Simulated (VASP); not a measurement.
# Hf (Fm-3m) in VASP: notebook

The runs below take Hf through single point, relaxation of cell and atoms, with r2SCAN.

Everything below comes from runs of VASP 6.6.1. Logs are shortened: lines on timing, memory, paths and dates and some standing lists are left out, and cuts for length are marked.

## Step 1: The cell of the first run

Symmetry: Fm-3m, No. 225, cubic system. The conventional cell has a = 4.479 Å, b = 4.479 Å, c = 4.479 Å, α = 90.00°, β = 90.00°, γ = 90.00°. Within 4.2 Å of Hf (site symmetry m-3m) lie 12 Hf at 3.17 Å.

This isn't the form of Hf at room conditions, which is hcp.

## Step 2: Single point, r2SCAN

The input, POSCAR:

```
Hf
1.0
    0.0000000000      2.2397317554      2.2397317554
    2.2397317554      0.0000000000      2.2397317554
    2.2397317554      2.2397317554      0.0000000000
Hf
1
Direct
    0.0000000000      0.0000000000      0.0000000000
```

The input, INCAR.step1:

```
PREC = Accurate
ENCUT = 520
ISMEAR = 0
SIGMA = 0.1
LREAL = False
LASPH = True
NELM = 100
NBANDS = 11
GGA = PE
ALGO = Normal
EDIFF = 1E-4
LWAVE = True
LCHARG = False
```

The input, INCAR.step2:

```
PREC = Accurate
ENCUT = 520
EDIFF = 1E-7
ISMEAR = 0
SIGMA = 0.1
LREAL = False
LASPH = True
NELM = 100
ALGO = Normal
ISIF = 2
LWAVE = False
LCHARG = True
METAGGA = R2SCAN
LMIXTAU = True
LELF = True
LVHAR = True
NBANDS = 11
ISTART = 1
```

The input, KPOINTS:

```
regular mesh
0
Gamma
  16 16 16
```

Potentials or basis: VASP PAW PBE potentials, release 64 (Hf_pv).

The run is started by

```
$ cat potpaw_PBE.64/Hf_pv/POTCAR > POTCAR
$ cp INCAR.step1 INCAR
$ mpirun -np 1 vasp_std > vasp.out
$ cp INCAR.step2 INCAR
$ mpirun -np 1 vasp_std > vasp.out
```

OUTCAR:

```text
PREC = Accurate
   ENCUT = 520
   EDIFF = 1E-7
   ISMEAR = 0
   LREAL = False
   LASPH = True
   NELM = 100
   ISIF = 2
   METAGGA = R2SCAN
   ISTART = 1

 ion  position               nearest neighbor table
   1  0.000  0.000  0.000-

  LATTYP: Found a face centered cubic cell.
 ALAT       =     4.4794635108

  Lattice vectors:

 A1 = (   0.0000000000,   2.2397317554,   2.2397317554)
 A2 = (   2.2397317554,   0.0000000000,   2.2397317554)
 A3 = (   2.2397317554,   2.2397317554,   0.0000000000)

Analysis of symmetry for initial positions (statically):
=====================================================================
 Subroutine PRICEL returns:
 Original cell was already a primitive cell.

 Routine SETGRP: Setting up the symmetry group for a
 face centered cubic supercell.

 Subroutine GETGRP returns: Found 48 space group operations
 (whereof 48 operations were pure point group operations)
 out of a pool of 48 trial point group operations.

The static configuration has the point symmetry O_h .

Analysis of symmetry for dynamics (positions and initial velocities):
=====================================================================
 Subroutine PRICEL returns:
 Original cell was already a primitive cell.

 Routine SETGRP: Setting up the symmetry group for a
 face centered cubic supercell.

 Subroutine GETGRP returns: Found 48 space group operations
 (whereof 48 operations were pure point group operations)
 out of a pool of 48 trial point group operations.

The dynamic configuration has the point symmetry O_h .

 Subroutine INISYM returns: Found 48 space group operations
 (whereof 48 operations are pure point group operations),
 and found     1 'primitive' translations

----------------------------------------------------------------------------------------

                                     Primitive cell

  volume of cell :      22.4708

  direct lattice vectors                    reciprocal lattice vectors
     0.000000000  2.239731755  2.239731755    -0.223241019  0.223241019  0.223241019
     2.239731755  0.000000000  2.239731755     0.223241019 -0.223241019  0.223241019
     2.239731755  2.239731755  0.000000000     0.223241019  0.223241019 -0.223241019

  length of vectors
     3.167459025  3.167459025  3.167459025     0.386664788  0.386664788  0.386664788

  position of ions in fractional coordinates (direct lattice)
     0.000000000  0.000000000  0.000000000

  ion indices of the primitive-cell ions
   primitive index   ion index
                 1           1

----------------------------------------------------------------------------------------

 KPOINTS: regular mesh

Automatic generation of k-mesh.
 Grid dimensions read from file:
 generate k-points for:   16   16   16

 Generating k-lattice:

  Cartesian coordinates                     Fractional coordinates (reciprocal lattice)
    -0.013952564  0.013952564  0.013952564     0.062500000  0.000000000  0.000000000
     0.013952564 -0.013952564  0.013952564     0.000000000  0.062500000  0.000000000
     0.013952564  0.013952564 -0.013952564     0.000000000  0.000000000  0.062500000

  Length of vectors
     0.024166549  0.024166549  0.024166549

  Shift w.r.t. Gamma in fractional coordinates (k-lattice)
     0.000000000  0.000000000  0.000000000

 Subroutine IBZKPT returns following result:
 ===========================================

 Found    145 irreducible k-points:

 Following reciprocal coordinates:
            Coordinates               Weight
  0.000000  0.000000  0.000000      1.000000
  0.062500  0.000000  0.000000      8.000000
  0.125000  0.000000  0.000000      8.000000
  0.187500  0.000000  0.000000      8.000000
  0.250000  0.000000  0.000000      8.000000
  0.312500  0.000000  0.000000      8.000000
[... 16 lines left out ...]
 -0.125000  0.062500  0.000000     24.000000
 -0.062500  0.062500  0.000000     12.000000
 [... further k-points ...]
   k-points           NKPTS =    145   k-points in BZ     NKDIM =    145   number of bands    NBANDS=     11
   number of dos      NEDOS =    301   number of ions     NIONS =      1
   total plane-waves  NPLWV =  13824
   dimension x,y,z NGX =    24 NGY =   24 NGZ =   24
   dimension x,y,z NGXF=    48 NGYF=   48 NGZF=   48
   ions per type =               1
   NGX,Y,Z   is equivalent  to a cutoff of  12.60, 12.60, 12.60 a.u.
   NGXF,Y,Z  is equivalent  to a cutoff of  25.19, 25.19, 25.19 a.u.
 SYSTEM =  unknown system
   PREC   = accura    normal or accurate (medium, high low for compatibility)
   ISTART =      1    job   : 0-new  1-cont  2-samecut
   ICHARG =      0    charge: 1-file 2-atom 10-const
   ISPIN  =      1    spin polarized calculation?
   LNONCOLLINEAR =      F non collinear calculations
   LSORBIT =      F    spin-orbit coupling
   LASPH  =      T    aspherical Exc in radial PAW
   ENCUT  =  520.0 eV  38.22 Ry    6.18 a.u.   5.89  5.89  5.89*2*pi/ulx,y,z
   NELM   =    100;   NELMIN=  2; NELMDL=  0     # of ELM steps
   EDIFF  = 0.1E-06   stopping-criterion for ELM
   LREAL  =      F    real-space projection
   EDIFFG = 0.1E-05   stopping-criterion for IOM
   NSW    =      0    number of steps for IOM
   IBRION =     -1    ionic relax: 0-MD 1-quasi-New 2-CG
   NFREE  =      0    steps in history (QN), initial steepest desc. (CG)
   ISIF   =      2    stress and relaxation
   ISYM   =      2    0-nonsym 1-usesym 2-fastsym
   POTIM  = 0.5000    time-step for ionic-motion
   TEBEG  =    0.0;   TEEND  =   0.0 temperature during run
   PSTRESS=    0.0 pullay stress
   NELECT =      10.0000    total number of electrons
   NUPDOWN=      -1.0000    fix difference up-down
   EMIN   =  10.00;   EMAX   =-10.00  energy-range for DOS
   EFERMI =   0.00;   METHOD = LEGACY
   ISMEAR =     0;   SIGMA  =   0.10  broadening in eV -4-tet -1-fermi 0-gaus
   EFERMI_NEDOS =   21; number of points for ismear=-14 and -15
   IALGO  =     38    algorithm
   IMIX   =      4    mixing-type and parameters
     AMIX     =   0.40;   BMIX     =  1.00
     AMIX_MAG =   1.60;   BMIX_MAG =  1.00
  volume/ion in A,a.u.               =      22.47       151.64
  Fermi-wavevector in a.u.,A,eV,Ry     =   1.249881  2.361933 21.255071  1.562204
  Thomas-Fermi vector in A             =   2.383902
   LORBIT       =      0    0 simple, 1 ext, 2 COOP (PROOUT), +10 PAW based schemes
   METAGGA = R2SCAN    functional components
   LHFCALC =     F    Hartree Fock is set to
   AEXX    =    0.0000 exact exchange contribution
   IVDW    =     0    specifies the selected vdW correction
   LEPSILON=     F    determine dielectric tensor
   LRPA    =     F    only Hartree local field effects (RPA)
 non-spin polarized calculation
 Gauss-broadening in eV      SIGMA  =   0.10
  energy-cutoff  :      520.00
  volume of cell :       22.47
 maximum number of plane-waves:       620
   NGX = 11   NGY = 11   NGZ = 11

 number of electron       9.9999999 magnetization

 Free energy of the ion-electron system (eV)
  ---------------------------------------------------
  ext. energy  EPLUGINS =         0.00000000
  ---------------------------------------------------
  free energy    TOTEN  =       -45.06758938 eV

  energy without entropy =      -45.05971471  energy(sigma->0) =      -45.06365204

 E-fermi :   4.5772     XC(G=0): -12.1502

 val. band max:        4.5649329419   @ k =  -0.4375   0.3125   0.1250
 cond. band min:       4.5793321730   @ k =  -0.2500   0.0625   0.0000
 fundamental gap:      0.0143992311
 Fermi energy:         4.5771886220

 k-point     1 :       0.0000    0.0000    0.0000
  band No.  band energies     occupation
      1     -26.5593      2.00000
      2     -26.5593      2.00000
      3     -26.5593      2.00000
      4      -2.9632      2.00000
      5       6.1767      0.00000
      6       6.1767      0.00000
      7       6.1767      0.00000
      8       9.1562      0.00000
      9       9.1562      0.00000
     10      16.4023      0.00000
     11      16.5464      0.00000

 k-point     2 :       0.0625    0.0000    0.0000
  band No.  band energies     occupation
      1     -26.5929      2.00000
      2     -26.5635      2.00000
      3     -26.5635      2.00000
      4      -2.8220      2.00000
      5       6.0218      0.00000
      6       6.2445      0.00000
      7       6.2445      0.00000
      8       9.0791      0.00000
      9       9.0791      0.00000
     10      16.5464      0.00000
     11      16.7261      0.00000

 k-point     3 :       0.1250    0.0000    0.0000
  band No.  band energies     occupation
      1     -26.6876      2.00000
      2     -26.5755      2.00000
      3     -26.5755      2.00000
      4      -2.4129      2.00000
      5       5.6297      0.00000
      6       6.4145      0.00000
      7       6.4145      0.00000
      8       8.9155      0.00000
      9       8.9155      0.00000
     10      16.5463      0.00000
     11      17.5315      0.00000

 k-point     4 :       0.1875    0.0000    0.0000
  band No.  band energies     occupation
      1     -26.8267      2.00000
      2     -26.5933      2.00000
      3     -26.5933      2.00000
      4      -1.7806      2.00000
      5       5.1536      0.00000
      6       6.5709      0.00000
      7       6.5709      0.00000
      8       8.8536      0.00000
      9       8.8536      0.00000
     10      16.5461      0.00000
     11      17.4546      0.00000
[... 239 lines left out ...]
 k-point    22 :      -0.1875    0.0625    0.0000
  band No.  band energies     occupation
      1     -26.8857      2.00000
      2     -26.6310      2.00000
      3     -26.5914      2.00000
      4      -1.4190      2.00000
      5       4.9245      0.00000
      6       6.5221      0.00000
      7       6.7197      0.00000
      8       8.4011      0.00000
      9       9.3578      0.00000
     10      16.5459      0.00000
     11      17.3995      0.00000

 k-point    23 :      -0.1250    0.0625    0.0000
  band No.  band energies     occupation
      1     -26.7436      2.00000
      2     -26.6062      2.00000
      3     -26.5747      2.00000
      4      -2.1056      2.00000
      5       5.3678      0.00000
      6       6.4971      0.00000
      7       6.5606      0.00000
      8       8.4948      0.00000
      9       9.1653      0.00000
     10      16.5462      0.00000
     11      18.0433      0.00000

 k-point    24 :      -0.0625    0.0625    0.0000
  band No.  band energies     occupation
      1     -26.6400      2.00000
      2     -26.5825      2.00000
      3     -26.5649      2.00000
      4      -2.5913      2.00000
      5       5.7808      0.00000
      6       6.3495      0.00000
      7       6.3597      0.00000
      8       8.7986      0.00000
      9       9.1401      0.00000
     10      16.5463      0.00000
     11      17.2306      0.00000

 [... further k-points ...]

------------------------ aborting loop because EDIFF is reached ----------------------------------------

  FORCE on cell =-STRESS in cart. coord.  units (eV):
  Direction    XX          YY          ZZ          XY          YZ          ZX
  --------------------------------------------------------------------------------------
  -------------------------------------------------------------------------------------
  Total       -0.0732263     -0.0732263     -0.0732263      0.0000000      0.0000000     -0.0000000
  in kB       -5.2210749     -5.2210749     -5.2210749      0.0000000      0.0000000     -0.0000000
  external PRESSURE =      -5.2210749 kB  Pullay stress =       0.0000000 kB

 VOLUME and BASIS-vectors are now :
 -----------------------------------------------------------------------------
  energy-cutoff  :      520.00
  volume of cell :       22.47
      direct lattice vectors                 reciprocal lattice vectors
     0.000000000  2.239731755  2.239731755    -0.223241019  0.223241019  0.223241019
     2.239731755  0.000000000  2.239731755     0.223241019 -0.223241019  0.223241019
     2.239731755  2.239731755  0.000000000     0.223241019  0.223241019 -0.223241019

 POSITION                                       TOTAL-FORCE (eV/Angst)
 -----------------------------------------------------------------------------------
      0.00000      0.00000      0.00000         0.000000     -0.000000      0.000000
 -----------------------------------------------------------------------------------
    total drift:                                0.000000     -0.000000     -0.000000

  FREE ENERGIE OF THE ION-ELECTRON SYSTEM (eV)
  ---------------------------------------------------
  free  energy   TOTEN  =       -45.0675893758 eV

  energy  without entropy=      -45.0597147115  energy(sigma->0) =      -45.06365204
```

Run time: 41 s. Hardware: 1 thread of Intel Xeon 6975P-C (Granite Rapids), shared host; peak memory 0.16 GiB.

What came out:

```yaml
Free_energy: -45.0676 eV
Pressure: -0.5 GPa
Band_gap_on_the_k_mesh: zero (bands 5 and 6 overlap by 2.03 eV)
```

Caveat: the PAW data sets were made with another functional, which shifts forces and pressure a little; spin-orbit coupling is left out, which moves the levels of the heavy elements.

## Step 3: Relaxation of cell and atoms, r2SCAN

This run uses another cell than the first one, of 22.21 Å³/atom.

The input, POSCAR:

```
Hf
1.0
    0.0000000000      2.2310585588      2.2310585588
    2.2310585588      0.0000000000      2.2310585588
    2.2310585588      2.2310585588      0.0000000000
Hf
1
Direct
    0.0000000000      0.0000000000      0.0000000000
```

The input, INCAR.step1:

```
ALGO = Normal ; EDIFF = 1E-4
ENCUT = 600 ; GGA = PE
ISMEAR = 0 ; LASPH = True
LCHARG = False ; LREAL = False
LWAVE = True ; NELM = 60
PREC = Accurate ; SIGMA = 0.1
```

The input, INCAR.step2:

```
ALGO = Normal ; EDIFF = 1E-7
EDIFFG = -0.01 ; ENCUT = 600
IBRION = 2 ; ISIF = 3
ISMEAR = 0 ; ISTART = 1
LASPH = True ; LCHARG = False
LMIXTAU = True ; LREAL = False
LWAVE = False ; METAGGA = R2SCAN
NELM = 60 ; NSW = 80
PREC = Accurate ; SIGMA = 0.1
```

The input, KPOINTS:

```
k-points
0
Gamma
  16 16 16
```

Potentials or basis: VASP PAW PBE potentials, release 64 (Hf_pv).

The run is started by

```
$ cat potpaw_PBE.64/Hf_pv/POTCAR > POTCAR
$ cp INCAR.step1 INCAR
$ mpirun -np 1 vasp_std > vasp.out
$ cp INCAR.step2 INCAR
$ mpirun -np 1 vasp_std > vasp.out
```

Run time: 2.9 min. Hardware: 1 thread of Intel Xeon 6975P-C (Granite Rapids), shared host; peak memory 0.19 GiB.

Results (log left out):

```
Free energy                           : -45.0678 eV
Relaxed volume                        : 22.36 Å³/atom
Relaxed cell                          : a = 3.162 Å, b = 3.162 Å, c = 3.162 Å, α = 60.00°, β = 60.00°, γ = 60.00°
Space group after relaxing (to 0.1 Å) : Fm-3m (No. 225)
Energy gained by relaxing             : 0.3 meV/atom
Ionic steps                           : 3
Pressure after relaxing               : 0.0 GPa
Band gap on the k mesh                : zero (bands 5 and 6 overlap by 2.04 eV)
```

The path:
```csv
step,energy change (eV),largest force (eV/Å),pressure (GPa),volume (Å³)
1,0.0000,0.0000,0.68,22.21
2,0.0001,0.0000,-0.73,22.51
3,-0.0003,0.0000,-0.01,22.36
```

Final structure:
```cif
data_structure
_symmetry_space_group_name_H-M 'P 1'
_symmetry_Int_Tables_number 1
_cell_length_a 3.1620
_cell_length_b 3.1620
_cell_length_c 3.1620
_cell_angle_alpha 60.000
_cell_angle_beta 60.000
_cell_angle_gamma 60.000
_cell_volume 22.36
loop_
_atom_site_label
_atom_site_type_symbol
_atom_site_fract_x
_atom_site_fract_y
_atom_site_fract_z
_atom_site_occupancy
Hf1 Hf 0.00000 0.00000 0.00000 1
```

Levels at points of the mesh, in eV from the Fermi level:
```tsv
k point	band 2	band 3	band 4	band 5	band 6	band 7	band 8	band 9
(0.00, 0.00, 0.00)	-31.12	-31.12	-7.56	1.60	1.60	1.60	4.60	4.60
(0.50, 0.00, 0.00)	-31.23	-31.23	-3.74	0.37	1.41	1.41	6.69	6.69
(0.50, 0.50, 0.00)	-31.42	-31.42	-3.32	-2.17	2.44	6.76	7.27	7.27
```

Caveat: the PAW data sets were made with another functional, which shifts forces and pressure a little; spin-orbit coupling is left out, which moves the levels of the heavy elements.
